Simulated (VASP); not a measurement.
# ZnO2 (R-3) in VASP: a series of runs

The runs below take ZnO2 through single point, with PBEsol.

Everything below comes from runs of VASP 6.6.1. Logs are shortened: lines on timing, memory, paths and dates and some standing lists are left out, and cuts for length are marked.

### Step 1. The cell of the first run

It takes space group R-3 (No. 148, trigonal). The conventional cell has a = 6.374 Å, b = 6.374 Å, c = 9.365 Å, α = 90.00°, β = 90.00°, γ = 120.00°. Within 2.6 Å of Zn (site symmetry -1) lie 6 O at 1.98 to 2.19 Å. Within 2.7 Å of Zn (site symmetry -3) lie 6 O at 2.07 Å. O (site symmetry 1) has 1 O at 1.40 Å within 1.9 Å. O (site symmetry 3) has 1 O at 1.64 Å and 3 Zn at 1.98 Å within 2.2 Å.

### Step 2. Single point, PBEsol (9.15 Å³/atom)

File INCAR:

```
SYSTEM = ZnO2
PREC = Accurate
ENCUT = 600
EDIFF = 1E-6
ISMEAR = 0
SIGMA = 0.05
LREAL = .False.
LASPH = .True.
NELM = 120
ALGO = Normal
ISIF = 2
LWAVE = .False.
LCHARG = .False.
GGA = PS
NBANDS = 60
GGA_COMPAT = .False.
```

File KPOINTS:

```
Automatic mesh
0
Gamma
  6 6 6
  0 0 0
```

File POSCAR:

```
ZnO2
1.0
    4.8072089446      0.2998871438      0.2998871438
    0.2998871438      4.8072089446      0.2998871438
    0.2998871438      0.2998871438      4.8072089446
Zn O
4 8
Direct
    0.0000000000      0.5000000000      0.5000000000
    0.5000000000      0.5000000000      0.0000000000
    0.5000000000      0.0000000000      0.5000000000
    0.0000000000      0.0000000000      0.0000000000
    0.4125424092      0.0874575908      0.9125424092
    0.0874575908      0.9125424092      0.4125424092
    0.9125424092      0.4125424092      0.0874575908
    0.5874575908      0.5874575908      0.5874575908
    0.4125424092      0.4125424092      0.4125424092
    0.0874575908      0.5874575908      0.9125424092
    0.9125424092      0.0874575908      0.5874575908
    0.5874575908      0.9125424092      0.0874575908
```

Potentials or basis: VASP PAW PBE potentials, release 64 (Zn, O).

On the command line:

```
$ cat potpaw_PBE.64/Zn/POTCAR potpaw_PBE.64/O/POTCAR > POTCAR
$ mpirun -np 1 vasp_std > vasp.out
```

OUTCAR:

```text
SYSTEM = ZnO2
   PREC = Accurate
   ENCUT = 600
   EDIFF = 1E-6
   ISMEAR = 0
   LREAL = .False.
   LASPH = .True.
   NELM = 120
   ISIF = 2
   GGA = PS

 ion  position               nearest neighbor table
   1  0.000  0.500  0.500-   8 1.98   9 1.98   6 2.07  11 2.07  10 2.19   7 2.19
   2  0.500  0.500  0.000-   8 1.98   9 1.98   7 2.07  10 2.07   5 2.19  12 2.19
   3  0.500  0.000  0.500-   8 1.98   9 1.98   5 2.07  12 2.07  11 2.19   6 2.19
   4  0.000  0.000  0.000-   5 2.07   6 2.07   7 2.07  10 2.07  11 2.07  12 2.07
   5  0.413  0.087  0.913-  12 1.40   4 2.07   3 2.07   2 2.19
   6  0.087  0.913  0.413-  11 1.40   4 2.07   1 2.07   3 2.19
   7  0.913  0.413  0.087-  10 1.40   4 2.07   2 2.07   1 2.19
   8  0.587  0.587  0.587-   9 1.64   2 1.98   3 1.98   1 1.98
   9  0.413  0.413  0.413-   8 1.64   2 1.98   3 1.98   1 1.98
  10  0.087  0.587  0.913-   7 1.40   4 2.07   2 2.07   1 2.19
  11  0.913  0.087  0.587-   6 1.40   4 2.07   1 2.07   3 2.19
  12  0.587  0.913  0.087-   5 1.40   4 2.07   3 2.07   2 2.19

  LATTYP: Found a trigonal (rhomboedric) cell.
 ALAT       =     4.8258804829
 COS(alpha) =     0.1276635746

  Lattice vectors:

 A1 = (   4.8072089446,   0.2998871438,   0.2998871438)
 A2 = (   0.2998871438,   4.8072089446,   0.2998871438)
 A3 = (   0.2998871438,   0.2998871438,   4.8072089446)

Analysis of symmetry for initial positions (statically):
=====================================================================
 Subroutine PRICEL returns:
 Original cell was already a primitive cell.

 Routine SETGRP: Setting up the symmetry group for a
 trigonal (rhombohedral) supercell.

 Subroutine GETGRP returns: Found  6 space group operations
 (whereof  6 operations were pure point group operations)
 out of a pool of 12 trial point group operations.

The static configuration has the point symmetry S_6 .

Analysis of symmetry for dynamics (positions and initial velocities):
=====================================================================
 Subroutine PRICEL returns:
 Original cell was already a primitive cell.

 Routine SETGRP: Setting up the symmetry group for a
 trigonal (rhombohedral) supercell.

 Subroutine GETGRP returns: Found  6 space group operations
 (whereof  6 operations were pure point group operations)
 out of a pool of 12 trial point group operations.

The dynamic configuration has the point symmetry S_6 .

 Subroutine INISYM returns: Found  6 space group operations
 (whereof  6 operations are pure point group operations),
 and found     1 'primitive' translations

----------------------------------------------------------------------------------------

                                     Primitive cell

  volume of cell :     109.8480

  direct lattice vectors                    reciprocal lattice vectors
     4.807208945  0.299887144  0.299887144     0.209556164 -0.012305075 -0.012305075
     0.299887144  4.807208945  0.299887144    -0.012305075  0.209556164 -0.012305075
     0.299887144  0.299887144  4.807208945    -0.012305075 -0.012305075  0.209556164

  length of vectors
     4.825880483  4.825880483  4.825880483     0.210277473  0.210277473  0.210277473

  position of ions in fractional coordinates (direct lattice)
     1.000000000  0.500000000  0.500000000
     0.500000000  0.500000000  1.000000000
     0.500000000  1.000000000  0.500000000
     0.000000000  0.000000000  0.000000000
     0.412542409  0.087457591  0.912542409
     0.087457591  0.912542409  0.412542409
     0.912542409  0.412542409  0.087457591
     0.587457591  0.587457591  0.587457591
     0.412542409  0.412542409  0.412542409
     0.087457591  0.587457591  0.912542409
     0.912542409  0.087457591  0.587457591
     0.587457591  0.912542409  0.087457591

  ion indices of the primitive-cell ions
   primitive index   ion index
                 1           1
                 2           2
                 3           3
                 4           4
                 5           5
                 6           6
                 7           7
                 8           8
                 9           9
                10          10
                11          11
                12          12

----------------------------------------------------------------------------------------

 KPOINTS: Automatic mesh

Automatic generation of k-mesh.
 Grid dimensions read from file:
 generate k-points for:    6    6    6

 Generating k-lattice:

  Cartesian coordinates                     Fractional coordinates (reciprocal lattice)
     0.034926027 -0.002050846 -0.002050846     0.166666667 -0.000000000  0.000000000
    -0.002050846  0.034926027 -0.002050846    -0.000000000  0.166666667  0.000000000
    -0.002050846 -0.002050846  0.034926027     0.000000000  0.000000000  0.166666667

  Length of vectors
     0.035046246  0.035046246  0.035046246

  Shift w.r.t. Gamma in fractional coordinates (k-lattice)
     0.000000000  0.000000000  0.000000000

 Subroutine IBZKPT returns following result:
 ===========================================

 Found     40 irreducible k-points:

 Following reciprocal coordinates:
            Coordinates               Weight
  0.000000  0.000000  0.000000      1.000000
  0.166667 -0.000000 -0.000000      6.000000
  0.333333 -0.000000 -0.000000      6.000000
  0.500000 -0.000000 -0.000000      3.000000
  0.166667  0.166667 -0.000000      6.000000
  0.333333  0.166667 -0.000000      6.000000
[... 16 lines left out ...]
  0.333333  0.333333  0.166667      6.000000
  0.500000  0.333333  0.166667      6.000000
 [... further k-points ...]
   k-points           NKPTS =     40   k-points in BZ     NKDIM =     40   number of bands    NBANDS=     60
   number of dos      NEDOS =    301   number of ions     NIONS =     12
   total plane-waves  NPLWV =  64000
   dimension x,y,z NGX =    40 NGY =   40 NGZ =   40
   dimension x,y,z NGXF=    80 NGYF=   80 NGZF=   80
   ions per type =               4   8
   NGX,Y,Z   is equivalent  to a cutoff of  13.78, 13.78, 13.78 a.u.
   NGXF,Y,Z  is equivalent  to a cutoff of  27.56, 27.56, 27.56 a.u.
 SYSTEM =  ZnO2
   PREC   = accura    normal or accurate (medium, high low for compatibility)
   ISTART =      0    job   : 0-new  1-cont  2-samecut
   ICHARG =      2    charge: 1-file 2-atom 10-const
   ISPIN  =      1    spin polarized calculation?
   LNONCOLLINEAR =      F non collinear calculations
   LSORBIT =      F    spin-orbit coupling
   LASPH  =      T    aspherical Exc in radial PAW
   ENCUT  =  600.0 eV  44.10 Ry    6.64 a.u.   9.64  9.64  9.64*2*pi/ulx,y,z
   NELM   =    120;   NELMIN=  2; NELMDL= -5     # of ELM steps
   EDIFF  = 0.1E-05   stopping-criterion for ELM
   LREAL  =      F    real-space projection
   EDIFFG = 0.1E-04   stopping-criterion for IOM
   NSW    =      0    number of steps for IOM
   IBRION =     -1    ionic relax: 0-MD 1-quasi-New 2-CG
   NFREE  =      0    steps in history (QN), initial steepest desc. (CG)
   ISIF   =      2    stress and relaxation
   ISYM   =      2    0-nonsym 1-usesym 2-fastsym
   POTIM  = 0.5000    time-step for ionic-motion
   TEBEG  =    0.0;   TEEND  =   0.0 temperature during run
   PSTRESS=    0.0 pullay stress
   NELECT =      96.0000    total number of electrons
   NUPDOWN=      -1.0000    fix difference up-down
   EMIN   =  10.00;   EMAX   =-10.00  energy-range for DOS
   EFERMI =   0.00;   METHOD = LEGACY
   ISMEAR =     0;   SIGMA  =   0.05  broadening in eV -4-tet -1-fermi 0-gaus
   EFERMI_NEDOS =   21; number of points for ismear=-14 and -15
   IALGO  =     38    algorithm
   IMIX   =      4    mixing-type and parameters
     AMIX     =   0.40;   BMIX     =  1.00
     AMIX_MAG =   1.60;   BMIX_MAG =  1.00
  volume/ion in A,a.u.               =       9.15        61.77
  Fermi-wavevector in a.u.,A,eV,Ry     =   1.565193  2.957786 33.331943  2.449829
  Thomas-Fermi vector in A             =   2.667705
   LORBIT       =      0    0 simple, 1 ext, 2 COOP (PROOUT), +10 PAW based schemes
   GGA     = PS    functional components
   LHFCALC =     F    Hartree Fock is set to
   AEXX    =    0.0000 exact exchange contribution
   IVDW    =     0    specifies the selected vdW correction
   LEPSILON=     F    determine dielectric tensor
   LRPA    =     F    only Hartree local field effects (RPA)
 non-spin polarized calculation
 Gauss-broadening in eV      SIGMA  =   0.05
  energy-cutoff  :      600.00
  volume of cell :      109.85
 maximum number of plane-waves:      3709
 NGX is ok and might be reduce to    40
   NGX = 19   NGY = 19   NGZ = 19

 number of electron      96.0000068 magnetization

 Free energy of the ion-electron system (eV)
  ---------------------------------------------------
  ext. energy  EPLUGINS =         0.00000000
  ---------------------------------------------------
  free energy    TOTEN  =       -55.56751945 eV

  energy without entropy =      -55.56510207  energy(sigma->0) =      -55.56631076

 E-fermi :   3.8995     XC(G=0): -12.2426

 val. band max:        3.8855956250   @ k =   0.3333  -0.0000  -0.0000
 cond. band min:       3.9311659762   @ k =   0.3333   0.3333   0.1667
 fundamental gap:      0.0455703512
 Fermi energy:         3.8994801570

 k-point     1 :       0.0000    0.0000    0.0000
  band No.  band energies     occupation
      1     -19.8852      2.00000
      2     -19.2267      2.00000
      3     -19.2267      2.00000
      4     -17.6500      2.00000
      5     -13.8402      2.00000
      6     -11.9751      2.00000
[... 52 lines left out ...]
     59      13.6435      0.00000
     60      14.7213      0.00000

 k-point     2 :       0.1667   -0.0000   -0.0000
  band No.  band energies     occupation
      1     -19.8390      2.00000
      2     -19.2591      2.00000
      3     -19.2215      2.00000
      4     -17.6524      2.00000
      5     -13.8678      2.00000
      6     -11.9795      2.00000
[... 52 lines left out ...]
     59      13.6355      0.00000
     60      13.9494      0.00000

 k-point     3 :       0.3333   -0.0000   -0.0000
  band No.  band energies     occupation
      1     -19.7190      2.00000
      2     -19.3522      2.00000
      3     -19.2109      2.00000
      4     -17.6566      2.00000
      5     -13.9231      2.00000
      6     -11.9813      2.00000
[... 1312 lines left out ...]
     59      12.3085      0.00000
     60      13.7153      0.00000

 k-point    24 :       0.5000    0.3333    0.1667
  band No.  band energies     occupation
      1     -19.5563      2.00000
      2     -19.3565      2.00000
      3     -19.2546      2.00000
      4     -17.6219      2.00000
      5     -14.0869      2.00000
      6     -12.0520      2.00000
[... 52 lines left out ...]
     59      12.4097      0.00000
     60      13.5631      0.00000

 [... further k-points ...]
[... 5 lines left out ...]
  --------------------------------------------------------------------------------------
  -------------------------------------------------------------------------------------
  Total        8.3720854      8.3720854      8.3720854     -8.2738553     -8.2738553     -8.2738553
  in kB      122.1102388    122.1102388    122.1102388   -120.6775126   -120.6775126   -120.6775126
  external PRESSURE =     122.1102388 kB  Pullay stress =       0.0000000 kB

 VOLUME and BASIS-vectors are now :
 -----------------------------------------------------------------------------
  energy-cutoff  :      600.00
  volume of cell :      109.85
      direct lattice vectors                 reciprocal lattice vectors
     4.807208945  0.299887144  0.299887144     0.209556164 -0.012305075 -0.012305075
     0.299887144  4.807208945  0.299887144    -0.012305075  0.209556164 -0.012305075
     0.299887144  0.299887144  4.807208945    -0.012305075 -0.012305075  0.209556164

 POSITION                                       TOTAL-FORCE (eV/Angst)
 -----------------------------------------------------------------------------------
      0.29989      2.55355      2.55355         0.000000      0.000000     -0.000000
      2.55355      2.55355      0.29989         0.000000      0.000000     -0.000000
      2.55355      0.29989      2.55355         0.000000      0.000000      0.000000
      0.00000      0.00000      0.00000         0.000000      0.000000      0.000000
      2.28306      0.81780      4.53673        -1.099019      1.489067     -1.171880
      0.81780      4.53673      2.28306         1.489067     -1.171880     -1.099019
      4.53673      2.28306      0.81780        -1.171880     -1.099019      1.489067
      3.17637      3.17637      3.17637        -0.712995     -0.712995     -0.712995
      2.23061      2.23061      2.23061         0.712995      0.712995      0.712995
      0.87026      3.12392      4.58918         1.171880      1.099019     -1.489067
      4.58918      0.87026      3.12392        -1.489067      1.171880      1.099019
      3.12392      4.58918      0.87026         1.099019     -1.489067      1.171880
 -----------------------------------------------------------------------------------
    total drift:                               -0.000000      0.000000     -0.000000

  FREE ENERGIE OF THE ION-ELECTRON SYSTEM (eV)
  ---------------------------------------------------
  free  energy   TOTEN  =       -55.5675194476 eV

  energy  without entropy=      -55.5651020690  energy(sigma->0) =      -55.56631076
```

Wall time 6.8 min (1 thread of Oxide Virtual Turin-like, shared host); peak memory 0.35 GiB.

What came out:

```
Free energy            : -55.5675 eV
Pressure               : 12.2 GPa
Largest force          : 2.191 eV/Å
Band gap on the k mesh : zero (bands 48 and 49 overlap by 0.19 eV)
```

Forces on the atoms (eV/Å):
```
Zn   0.000  0.000  0.000
Zn   0.000  0.000  0.000
Zn   0.000  0.000  0.000
Zn   0.000  0.000  0.000
O   -1.099  1.489 -1.172
O    1.489 -1.172 -1.099
O   -1.172 -1.099  1.489
O   -0.713 -0.713 -0.713
O    0.713  0.713  0.713
O    1.172  1.099 -1.489
O   -1.489  1.172  1.099
O    1.099 -1.489  1.172
```

Caveat: the cell stands under pressure; semilocal functionals underestimate gaps, so a narrow gap can read as zero; the PAW data sets were made with another functional, which shifts forces and pressure a little.

(Part 1 of 2 ends here.)
